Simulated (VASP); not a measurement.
# GaSiTe3 (P3) in VASP: single point with PBEsol

Aim: the single point of GaSiTe3 with PBEsol.

All numbers are computed with VASP 6.6.1; they aren't measurements. Logs are shortened: lines on timing, memory, paths and dates and some standing lists are left out, and cuts for length are marked.

## Step 1: The cell of the first run

The structure is trigonal, space group P3 (No. 143). The conventional cell has a = 7.130 Å, b = 7.130 Å, c = 6.767 Å, α = 90.00°, β = 90.00°, γ = 120.00°. Within 3.6 Å of Ga (site symmetry 3) lie 3 Te at 2.75 Å. Within 3.2 Å of Si (site symmetry 3) lie 3 Te at 2.46 Å. Te (site symmetry 1) has 1 Si at 2.46 Å and 1 Ga at 2.75 Å within 3.2 Å.

## Step 2: Single point, PBEsol

Input file INCAR:

```
SYSTEM = GaSiTe3
PREC     = Accurate       ! precision mode
ENCUT    = 500            ! plane-wave cutoff, eV
EDIFF    = 1E-6           ! SCF threshold, eV
ISMEAR   = -1             ! smearing method
SIGMA    = 0.1            ! smearing width, eV
LREAL    = .FALSE.        ! projectors in reciprocal space
LASPH    = .TRUE.         ! aspherical terms in the spheres
NELM     = 120            ! most SCF steps
ALGO     = Normal         ! electronic algorithm
ISIF     = 2              ! what is computed and relaxed
LWAVE    = .FALSE.        ! write WAVECAR
LCHARG   = .TRUE.         ! write CHGCAR
GGA      = PS             ! functional
LELF     = .TRUE.         ! ELF
LVHAR    = .TRUE.       
NBANDS   = 26             ! bands
GGA_COMPAT= .FALSE.
```

Input file KPOINTS:

```
Automatic mesh
0
G
  5 5 5
  0 0 0
```

Input file POSCAR:

```
GaSiTe3
1.0
    3.5647618086      6.1743485694      0.0000000000
   -3.5647618086      6.1743485694      0.0000000000
    0.0000000000      0.0000000000      6.7665985837
Ga Si Te
1 1 3
Direct
    0.3333333333      0.3333333333      0.3073921665
    0.0000000000      0.0000000000      0.3080453599
   -0.0710184770      0.6958210094      0.3082508245
    0.3751974676     -0.0710184770      0.3082508245
    0.6958210094      0.3751974676      0.3082508245
```

Potentials or basis: VASP PAW PBE potentials, release 64 (Ga_d, Si, Te).

Launch:

```
> cat potpaw_PBE.64/Ga_d/POTCAR potpaw_PBE.64/Si/POTCAR potpaw_PBE.64/Te/POTCAR > POTCAR
> mpirun -np 1 vasp_std > vasp.out
```

OUTCAR:

```text
SYSTEM = GaSiTe3
   PREC = Accurate
   ENCUT = 500
   EDIFF = 1E-6
   ISMEAR = -1
   LREAL = .FALSE.
   LASPH = .TRUE.
   NELM = 120
   ISIF = 2
   GGA = PS

 ion  position               nearest neighbor table
   1  0.333  0.333  0.307-   4 2.75   3 2.75   5 2.75
   2  0.000  0.000  0.308-   5 2.46   4 2.46   3 2.46
   3  0.929  0.696  0.308-   2 2.46   1 2.75   4 3.43   5 3.43
   4  0.375  0.929  0.308-   2 2.46   1 2.75   5 3.43   3 3.43
   5  0.696  0.375  0.308-   2 2.46   1 2.75   4 3.43   3 3.43

  LATTYP: Found a hexagonal cell.
 ALAT       =     7.1295236172
 C/A-ratio  =     0.9490954722

  Lattice vectors:

 A1 = (   3.5647618086,  -6.1743485694,   0.0000000000)
 A2 = (   3.5647618086,   6.1743485694,   0.0000000000)
 A3 = (   0.0000000000,   0.0000000000,   6.7665985837)

Analysis of symmetry for initial positions (statically):
=====================================================================
 Subroutine PRICEL returns:
 Original cell was already a primitive cell.

 Routine SETGRP: Setting up the symmetry group for a
 hexagonal supercell.

 Subroutine GETGRP returns: Found  3 space group operations
 (whereof  3 operations were pure point group operations)
 out of a pool of 24 trial point group operations.

The static configuration has the point symmetry C_3 .

Analysis of symmetry for dynamics (positions and initial velocities):
=====================================================================
 Subroutine PRICEL returns:
 Original cell was already a primitive cell.

 Routine SETGRP: Setting up the symmetry group for a
 hexagonal supercell.

 Subroutine GETGRP returns: Found  3 space group operations
 (whereof  3 operations were pure point group operations)
 out of a pool of 24 trial point group operations.

The dynamic configuration has the point symmetry C_3 .

 Subroutine INISYM returns: Found  3 space group operations
 (whereof  3 operations are pure point group operations),
 and found     1 'primitive' translations

----------------------------------------------------------------------------------------

                                     Primitive cell

  volume of cell :     297.8668

  direct lattice vectors                    reciprocal lattice vectors
     3.564761809  6.174348569  0.000000000     0.140261826  0.080980203  0.000000000
    -3.564761809  6.174348569  0.000000000    -0.140261826  0.080980203  0.000000000
     0.000000000  0.000000000  6.766598584     0.000000000  0.000000000  0.147784738
[... 88 lines left out ...]
   EDIFF  = 0.1E-05   stopping-criterion for ELM
   LREAL  =      F    real-space projection
   EDIFFG = 0.1E-04   stopping-criterion for IOM
   NSW    =      0    number of steps for IOM
   IBRION =     -1    ionic relax: 0-MD 1-quasi-New 2-CG
   NFREE  =      0    steps in history (QN), initial steepest desc. (CG)
   ISIF   =      2    stress and relaxation
   ISYM   =      2    0-nonsym 1-usesym 2-fastsym
   POTIM  = 0.5000    time-step for ionic-motion
   TEBEG  =    0.0;   TEEND  =   0.0 temperature during run
   PSTRESS=    0.0 pullay stress
   NELECT =      35.0000    total number of electrons
   NUPDOWN=      -1.0000    fix difference up-down
   EMIN   =  10.00;   EMAX   =-10.00  energy-range for DOS
   EFERMI =   0.00;   METHOD = LEGACY
   ISMEAR =    -1;   SIGMA  =   0.10  broadening in eV -4-tet -1-fermi 0-gaus
   EFERMI_NEDOS =   21; number of points for ismear=-14 and -15
   IALGO  =     38    algorithm
   IMIX   =      4    mixing-type and parameters
     AMIX     =   0.40;   BMIX     =  1.00
     AMIX_MAG =   1.60;   BMIX_MAG =  1.00
  volume/ion in A,a.u.               =      59.57       402.02
  Fermi-wavevector in a.u.,A,eV,Ry     =   0.801845  1.515266  8.747928  0.642955
  Thomas-Fermi vector in A             =   1.909409
   LORBIT       =      0    0 simple, 1 ext, 2 COOP (PROOUT), +10 PAW based schemes
   GGA     = PS    functional components
   LHFCALC =     F    Hartree Fock is set to
   AEXX    =    0.0000 exact exchange contribution
   IVDW    =     0    specifies the selected vdW correction
   LEPSILON=     F    determine dielectric tensor
   LRPA    =     F    only Hartree local field effects (RPA)
 non-spin polarized calculation
  energy-cutoff  :      500.00
  volume of cell :      297.87
 maximum number of plane-waves:      7585
 NGX is ok and might be reduce to    54
   NGX = 25   NGY = 25   NGZ = 25

 number of electron      35.0000003 magnetization

 Free energy of the ion-electron system (eV)
  ---------------------------------------------------
  ext. energy  EPLUGINS =         0.00000000
  ---------------------------------------------------
  free energy    TOTEN  =       -18.29850913 eV

  energy without entropy =      -18.25282189  energy(sigma->0) =      -18.27566551

 E-fermi :   0.7042     XC(G=0):  -5.7353

 val. band max:        0.5522232738   @ k =   0.4000  -0.0000   0.4000
 cond. band min:       0.8759157747   @ k =   0.0000   0.0000   0.4000
 fundamental gap:      0.3236925009
 Fermi energy:         0.7042299257

 k-point     1 :       0.0000    0.0000    0.0000
  band No.  band energies     occupation
      1     -14.7440      2.00000
      2     -14.6907      2.00000
      3     -14.6907      2.00000
      4     -14.6654      2.00000
      5     -14.6654      2.00000
      6     -12.1064      2.00000
[... 656 lines left out ...]
     25       5.3873      0.00000
     26       5.5907      0.00000

------------------------ aborting loop because EDIFF is reached ----------------------------------------

  FORCE on cell =-STRESS in cart. coord.  units (eV):
  Direction    XX          YY          ZZ          XY          YZ          ZX
  --------------------------------------------------------------------------------------
  -------------------------------------------------------------------------------------
  Total        0.1887635      0.1887635     -0.0318158     -0.0000017      0.0000000      0.0000000
  in kB        1.0153284      1.0153284     -0.1711321     -0.0000090      0.0000000      0.0000000
  external PRESSURE =       0.6198415 kB  Pullay stress =       0.0000000 kB

 VOLUME and BASIS-vectors are now :
 -----------------------------------------------------------------------------
  energy-cutoff  :      500.00
  volume of cell :      297.87
      direct lattice vectors                 reciprocal lattice vectors
     3.564761809  6.174348569  0.000000000     0.140261826  0.080980203  0.000000000
    -3.564761809  6.174348569  0.000000000    -0.140261826  0.080980203  0.000000000
     0.000000000  0.000000000  6.766598584     0.000000000  0.000000000  0.147784738

 POSITION                                       TOTAL-FORCE (eV/Angst)
 -----------------------------------------------------------------------------------
      0.00000      4.11623      2.08000        -0.000000      0.000000      0.000882
      0.00000      0.00000      2.08442        -0.000000      0.000000      0.001319
      0.83116     10.03210      2.08581         0.006884     -0.041328     -0.000734
     -1.97411      8.05246      2.08581         0.032349      0.026626     -0.000734
      1.14295      6.61284      2.08581        -0.039234      0.014702     -0.000734
 -----------------------------------------------------------------------------------
    total drift:                                0.000004      0.000000      0.000552

  FREE ENERGIE OF THE ION-ELECTRON SYSTEM (eV)
  ---------------------------------------------------
  free  energy   TOTEN  =       -18.2985091281 eV

  energy  without entropy=      -18.2528218856  energy(sigma->0) =      -18.27566551
```

It took 5 min on 1 thread of Intel Xeon 8481C, shared host; peak memory 0.48 GiB.

What came out:

* Free energy: -18.2985 eV
* Pressure: 0.1 GPa
* Largest force: 0.042 eV/Å
* Band gap on the k mesh: zero (an odd number of electrons rules out a gap without spin polarisation)

Forces on the atoms (eV/Å):
```
Ga   0.000  0.000  0.001
Si   0.000  0.000  0.001
Te   0.007 -0.041 -0.001
Te   0.032  0.027 -0.001
Te  -0.039  0.015 -0.001
```

Levels at points of the mesh, in eV from the Fermi level:
```csv
k point,band 14,band 15,band 16,band 17,band 18,band 19,band 20,band 21,band 22,band 23
"(0.00, 0.00, 0.00)",-1.53,-1.53,-1.42,-1.42,-0.41,0.25,1.91,2.49,2.65,2.80
```

Caveat: the PAW data sets were made with another functional, which shifts forces and pressure a little; spin-orbit coupling is left out, which moves the levels of the heavy elements; an odd number of electrons without spin polarisation forces a metal; a magnetic or distorted state may lie lower.

The gap in the log of VASP goes by the Fermi energy; the results here count the filled bands.